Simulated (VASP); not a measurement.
# NaYbS2 (P1) in VASP: single point with r2SCAN+U

Aim: the single point of NaYbS2 with r2SCAN+U.

Everything below comes from runs of VASP 6.6.1. Logs are shortened: lines on timing, memory, paths and dates and some standing lists are left out, and cuts for length are marked.

**1. The cell of the first run**

The typed cell holds 4 atoms: a = 3.914 Å, b = 3.941 Å, c = 7.179 Å, α = 72.59°, β = 106.28°, γ = 120.08°.

**2. Single point, r2SCAN+U**

The input, POSCAR:

```
NaYbS2
1.0
    3.9137740000     -0.0105850000     -0.0141910000
   -1.9660540000      3.4154370000      0.0526580000
   -1.9841400000      1.2317100000      6.7885330000
S Yb Na
2 1 1
Direct
    0.2572300000      0.7414400000      0.7784440000
    0.7014190000      0.2646780000      0.1914810000
    0.0665150000      0.0028500000      0.0203630000
    0.5033030000      0.5129340000      0.4797110000
```

The input, INCAR.step1:

```
PREC = Accurate
ENCUT = 520
ISMEAR = -5
SIGMA = 0.0221
LREAL = F
LASPH = T
NELM = 150
LMAXMIX = 6
LDAU = T
LDAUTYPE = 2
LDAUL = -1 3 -1
LDAUU = 0 7.09 0
LDAUJ = 0 0 0
NBANDS = 30
GGA = PE
ALGO = Normal
EDIFF = 1E-4
LWAVE = T
LCHARG = F
```

The input, INCAR.step2:

```
PREC = Accurate
ENCUT = 520
EDIFF = 1E-6
ISMEAR = -1
SIGMA = 0.0221
LREAL = F
LASPH = T
NELM = 150
ALGO = Normal
ISIF = 2
LWAVE = F
LCHARG = F
LMAXMIX = 6
LDAU = T
LDAUTYPE = 2
LDAUL = -1 3 -1
LDAUU = 0 7.09 0
LDAUJ = 0 0 0
LDAUPRINT = 1
METAGGA = R2SCAN
LMIXTAU = T
LORBIT = 11
NBANDS = 30
ISTART = 1
```

The input, KPOINTS:

```
Automatic mesh
0
Gamma
  5 5 3
  0 0.5 0
```

Potentials or basis: VASP PAW PBE potentials, release 64 (S, Yb, Na_pv).

Started as:

```sh
$ cat potpaw_PBE.64/S/POTCAR potpaw_PBE.64/Yb/POTCAR potpaw_PBE.64/Na_pv/POTCAR > POTCAR
$ cp INCAR.step1 INCAR
$ mpirun -np 1 vasp_std > vasp.out
$ cp INCAR.step2 INCAR
$ mpirun -np 1 vasp_std > vasp.out
```

OUTCAR:

```text
PREC = Accurate
   ENCUT = 520
   EDIFF = 1E-6
   ISMEAR = -1
   LREAL = F
   LASPH = T
   NELM = 150
   ISIF = 2
   METAGGA = R2SCAN
   LORBIT = 11
   ISTART = 1

 ion  position               nearest neighbor table
   1  0.257  0.741  0.778-   3 2.68   3 2.75   3 2.97
   2  0.701  0.265  0.191-   3 2.29   3 2.59   3 2.80
   3  0.067  0.003  0.020-   2 2.29   2 2.59   1 2.68   1 2.75   2 2.80   1 2.97
   4  0.503  0.513  0.480-

  LATTYP: Found a triclinic cell.
 ALAT       =     3.9227681617
 B/A-ratio  =     0.9977173975
 C/A-ratio  =     1.8051108042
 COS(alpha) =     0.0051692069
 COS(beta)  =     0.2596148444
 COS(gamma) =     0.4941286399

  Lattice vectors:

 A1 = (   1.9477200000,   3.4048520000,   0.0384670000)
 A2 = (   3.9137740000,  -0.0105850000,  -0.0141910000)
 A3 = (   0.0180860000,   2.1837270000,  -6.7358750000)

Analysis of symmetry for initial positions (statically):
=====================================================================
 Subroutine PRICEL returns:
 Original cell was already a primitive cell.

 Routine SETGRP: Setting up the symmetry group for a
 triclinic supercell.

 Subroutine GETGRP returns: Found  1 space group operations
 (whereof  1 operations were pure point group operations)
 out of a pool of  2 trial point group operations.

The static configuration has the point symmetry C_1 .

Analysis of symmetry for dynamics (positions and initial velocities):
=====================================================================
 Subroutine PRICEL returns:
 Original cell was already a primitive cell.

 Routine SETGRP: Setting up the symmetry group for a
 triclinic supercell.

 Subroutine GETGRP returns: Found  1 space group operations
 (whereof  1 operations were pure point group operations)
 out of a pool of  2 trial point group operations.

The dynamic configuration has the point symmetry C_1 .

 Subroutine INISYM returns: Found  1 space group operations
 (whereof  1 operations are pure point group operations),
 and found     1 'primitive' translations

----------------------------------------------------------------------------------------

                                     Primitive cell

  volume of cell :      90.2882

  direct lattice vectors                    reciprocal lattice vectors
     3.913774000 -0.010585000 -0.014191000     0.256079416  0.146665266  0.048235508
    -1.966054000  3.415437000  0.052658000     0.000602265  0.293954576 -0.053159027
    -1.984140000  1.231710000  6.788533000     0.000530646 -0.001973583  0.147820414

  length of vectors
     3.913814041  3.941237255  7.179004204     0.299021792  0.298723179  0.147834541

  position of ions in fractional coordinates (direct lattice)
     0.257230000  0.741440000  0.778444000
     0.701419000  0.264678000  0.191481000
     0.066515000  0.002850000  0.020363000
     0.503303000  0.512934000  0.479711000

  ion indices of the primitive-cell ions
   primitive index   ion index
                 1           1
[... 102 lines left out ...]
   U (eV)           for each species LDAUU =   0.0  7.1  0.0
   J (eV)           for each species LDAUJ =   0.0  0.0  0.0
   METAGGA = R2SCAN    functional components
   LHFCALC =     F    Hartree Fock is set to
   AEXX    =    0.0000 exact exchange contribution
   IVDW    =     0    specifies the selected vdW correction
   LEPSILON=     F    determine dielectric tensor
   LRPA    =     F    only Hartree local field effects (RPA)
 non-spin polarized calculation
  energy-cutoff  :      520.00
  volume of cell :       90.29
 maximum number of plane-waves:      2447
 NGX is ok and might be reduce to    30
   NGX = 15   NGY = 15   NGZ = 27

atom =   3  type =  2  l = 3

 onsite density matrix

spin component  1

  0.8964 -0.0230  0.0053  0.0962 -0.0213  0.0041  0.0035
 -0.0230  0.9911  0.0014  0.0223 -0.0048 -0.0003  0.0005
  0.0053  0.0014  0.9968 -0.0052  0.0019  0.0006 -0.0000
  0.0962  0.0223 -0.0052  0.9005  0.0205 -0.0036 -0.0032
 -0.0213 -0.0048  0.0019  0.0205  0.9927  0.0004  0.0009
  0.0041 -0.0003  0.0006 -0.0036  0.0004  0.9983  0.0009
  0.0035  0.0005 -0.0000 -0.0032  0.0009  0.0009  0.9985

spin component  2

  0.8964 -0.0230  0.0053  0.0962 -0.0213  0.0041  0.0035
 -0.0230  0.9911  0.0014  0.0223 -0.0048 -0.0003  0.0005
  0.0053  0.0014  0.9968 -0.0052  0.0019  0.0006 -0.0000
  0.0962  0.0223 -0.0052  0.9005  0.0205 -0.0036 -0.0032
 -0.0213 -0.0048  0.0019  0.0205  0.9927  0.0004  0.0009
  0.0041 -0.0003  0.0006 -0.0036  0.0004  0.9983  0.0009
  0.0035  0.0005 -0.0000 -0.0032  0.0009  0.0009  0.9985

 occupancies and eigenvectors

  o =  0.7920  v =  0.6967  0.1604 -0.0377 -0.6814  0.1478 -0.0255 -0.0236  0.0000  0.0000  0.0000  0.0000  0.0000  0.0000  0.0000      0.0000  0.0000  0.0000  0.0000  0.0000  0.0000  0.0000  0.0000  0.0000  0.0000  0.0000  0.0000  0.0000  0.0000
  o =  0.7920  v =  0.0000  0.0000  0.0000  0.0000  0.0000  0.0000  0.0000  0.6967  0.1604 -0.0377 -0.6814  0.1478 -0.0255 -0.0236      0.0000  0.0000  0.0000  0.0000  0.0000  0.0000  0.0000  0.0000  0.0000  0.0000  0.0000  0.0000  0.0000  0.0000
  o =  0.9946  v = -0.6727 -0.0730  0.0375 -0.7287 -0.0908  0.0256  0.0284  0.0000  0.0000  0.0000  0.0000  0.0000  0.0000  0.0000      0.0000  0.0000  0.0000  0.0000  0.0000  0.0000  0.0000  0.0000  0.0000  0.0000  0.0000  0.0000  0.0000  0.0000
  o =  0.9946  v =  0.0000  0.0000  0.0000  0.0000  0.0000  0.0000  0.0000 -0.6727 -0.0730  0.0375 -0.7287 -0.0908  0.0256  0.0284      0.0000  0.0000  0.0000  0.0000  0.0000  0.0000  0.0000  0.0000  0.0000  0.0000  0.0000  0.0000  0.0000  0.0000
  o =  0.9955  v =  0.0000  0.0000  0.0000  0.0000  0.0000  0.0000  0.0000  0.1742 -0.6727  0.4468 -0.0495 -0.2721 -0.4806  0.1005      0.0000  0.0000  0.0000  0.0000  0.0000  0.0000  0.0000  0.0000  0.0000  0.0000  0.0000  0.0000  0.0000  0.0000
  o =  0.9955  v =  0.1742 -0.6727  0.4468 -0.0495 -0.2721 -0.4806  0.1005  0.0000  0.0000  0.0000  0.0000  0.0000  0.0000  0.0000      0.0000  0.0000  0.0000  0.0000  0.0000  0.0000  0.0000  0.0000  0.0000  0.0000  0.0000  0.0000  0.0000  0.0000
  o =  0.9964  v =  0.0301  0.6120  0.5114  0.0148 -0.5922 -0.0136  0.1095  0.0000  0.0000  0.0000  0.0000  0.0000  0.0000  0.0000      0.0000  0.0000  0.0000  0.0000  0.0000  0.0000  0.0000  0.0000  0.0000  0.0000  0.0000  0.0000  0.0000  0.0000
  o =  0.9964  v =  0.0000  0.0000  0.0000  0.0000  0.0000  0.0000  0.0000  0.0301  0.6120  0.5114  0.0148 -0.5922 -0.0136  0.1095      0.0000  0.0000  0.0000  0.0000  0.0000  0.0000  0.0000  0.0000  0.0000  0.0000  0.0000  0.0000  0.0000  0.0000
  o =  0.9978  v =  0.0268  0.0640 -0.6209 -0.0074 -0.3474 -0.3308  0.6161  0.0000  0.0000  0.0000  0.0000  0.0000  0.0000  0.0000      0.0000  0.0000  0.0000  0.0000  0.0000  0.0000  0.0000  0.0000  0.0000  0.0000  0.0000  0.0000  0.0000  0.0000
  o =  0.9978  v =  0.0000  0.0000  0.0000  0.0000  0.0000  0.0000  0.0000  0.0268  0.0640 -0.6209 -0.0074 -0.3474 -0.3308  0.6161      0.0000  0.0000  0.0000  0.0000  0.0000  0.0000  0.0000  0.0000  0.0000  0.0000  0.0000  0.0000  0.0000  0.0000
  o =  0.9980  v =  0.0000  0.0000  0.0000  0.0000  0.0000  0.0000  0.0000  0.1377 -0.2636 -0.3335 -0.0419 -0.6516  0.3820 -0.4776      0.0000  0.0000  0.0000  0.0000  0.0000  0.0000  0.0000  0.0000  0.0000  0.0000  0.0000  0.0000  0.0000  0.0000
  o =  0.9980  v =  0.1377 -0.2636 -0.3335 -0.0419 -0.6516  0.3820 -0.4776  0.0000  0.0000  0.0000  0.0000  0.0000  0.0000  0.0000      0.0000  0.0000  0.0000  0.0000  0.0000  0.0000  0.0000  0.0000  0.0000  0.0000  0.0000  0.0000  0.0000  0.0000
  o =  1.0001  v =  0.0000  0.0000  0.0000  0.0000  0.0000  0.0000  0.0000 -0.1053  0.2615 -0.1982  0.0123 -0.0018 -0.7157 -0.6074      0.0000  0.0000  0.0000  0.0000  0.0000  0.0000  0.0000  0.0000  0.0000  0.0000  0.0000  0.0000  0.0000  0.0000
  o =  1.0001  v = -0.1053  0.2615 -0.1982  0.0123 -0.0018 -0.7157 -0.6074  0.0000  0.0000  0.0000  0.0000  0.0000  0.0000  0.0000      0.0000  0.0000  0.0000  0.0000  0.0000  0.0000  0.0000  0.0000  0.0000  0.0000  0.0000  0.0000  0.0000  0.0000

 number of electron      43.0000001 magnetization

 Free energy of the ion-electron system (eV)
  ---------------------------------------------------
  ext. energy  EPLUGINS =         0.00000000
  ---------------------------------------------------
  free energy    TOTEN  =       -59.99222860 eV

  energy without entropy =      -59.98758269  energy(sigma->0) =      -59.98990565

 E-fermi :   1.3761     XC(G=0):  -9.7768

 val. band max:        1.3669364339   @ k =   0.0000  -0.1000   0.3333
 cond. band min:       1.3997453651   @ k =   0.4000  -0.1000   0.3333
 fundamental gap:      0.0328089312
 Fermi energy:         1.3761210259

 k-point     1 :      -0.0000    0.1000    0.0000
  band No.  band energies     occupation
      1     -49.6771      2.00000
      2     -22.2592      2.00000
      3     -22.2504      2.00000
      4     -22.2378      2.00000
      5     -21.6530      2.00000
      6     -21.3830      2.00000
[... 781 lines left out ...]
     29      10.2490      0.00000
     30      11.1851      0.00000

 [... further k-points ...]

------------------------ aborting loop because EDIFF is reached ----------------------------------------

  FORCE on cell =-STRESS in cart. coord.  units (eV):
  Direction    XX          YY          ZZ          XY          YZ          ZX
  --------------------------------------------------------------------------------------
  -------------------------------------------------------------------------------------
  Total        3.6413655      3.0737716      1.2449883      2.6230326      1.0437155      2.5978400
  in kB       64.6165692     54.5445322     22.0925015     46.5461011     18.5208858     46.0990554
  external PRESSURE =      47.0845343 kB  Pullay stress =       0.0000000 kB

 VOLUME and BASIS-vectors are now :
 -----------------------------------------------------------------------------
  energy-cutoff  :      520.00
  volume of cell :       90.29
      direct lattice vectors                 reciprocal lattice vectors
     3.913774000 -0.010585000 -0.014191000     0.256079416  0.146665266  0.048235508
    -1.966054000  3.415437000  0.052658000     0.000602265  0.293954576 -0.053159027
    -1.984140000  1.231710000  6.788533000     0.000530646 -0.001973583  0.147820414

 POSITION                                       TOTAL-FORCE (eV/Angst)
 -----------------------------------------------------------------------------------
     -1.99551      3.48844      5.31989         0.351980      0.066068     -0.094287
      1.84490      1.13242      1.30386         2.702953      1.064537      2.886371
      0.21432      0.03411      0.13744        -3.016969     -1.070825     -3.171546
      0.00954      2.33743      3.27640        -0.037964     -0.059780      0.379462
 -----------------------------------------------------------------------------------
    total drift:                                0.017562     -0.001156      0.003727

  FREE ENERGIE OF THE ION-ELECTRON SYSTEM (eV)
  ---------------------------------------------------
  free  energy   TOTEN  =       -59.9922286035 eV

  energy  without entropy=      -59.9875826886  energy(sigma->0) =      -59.98990565

 total charge

# of ion       s       p       d       f       tot
--------------------------------------------------
    1        1.321   2.414   0.000   0.000   3.735
    2        1.323   2.548   0.000   0.000   3.871
    3        2.143   6.077   0.494  13.535  22.249
    4        0.035   5.976   0.000   0.000   6.011
--------------------------------------------------
tot          4.823  17.015   0.494  13.535  35.866
```

It took 8.4 min on 1 thread of Intel Xeon Platinum 8481C at 2.70GHz (Sapphire Rapids), shared host; peak memory 0.29 GiB.

What came out:

* Free energy: -59.9922 eV
* Pressure: 4.7 GPa
* Largest force: 4.506 eV/Å
* Valence electrons inside the program's atomic spheres: S 3.73, 3.87; Yb 22.25; Na 6.01

Forces on the atoms (eV/Å):
```
S    0.352  0.066 -0.094
S    2.703  1.065  2.886
Yb  -3.017 -1.071 -3.172
Na  -0.038 -0.060  0.379
```

Levels at points of the mesh, in eV from the Fermi level:
```
           k point  band 19  band 20  band 21  band 22  band 23  band 24  band 25  band 26
(0.00, 0.50, 0.00)    -1.26    -1.01    -0.50    -0.19     4.45     6.15     6.54     7.09
```

Eigenvalues of the final occupation matrices:
```
    site  spin  trace                         eigenvalues
site 3 f     1   6.77  0.79 0.99 1.00 1.00 1.00 1.00 1.00
site 3 f     2   6.77  0.79 0.99 1.00 1.00 1.00 1.00 1.00
```

Caveat: the k points lie up to 0.38 Å⁻¹ apart; the PAW data sets were made with another functional, which shifts forces and pressure a little; spin-orbit coupling is left out, which moves the levels of the heavy elements; U without spin polarisation on a metal has little footing; tetrahedron occupations give inexact forces and stress in metals. Spin polarisation is off, so any magnetic state and its effect on volume and gap are missing.
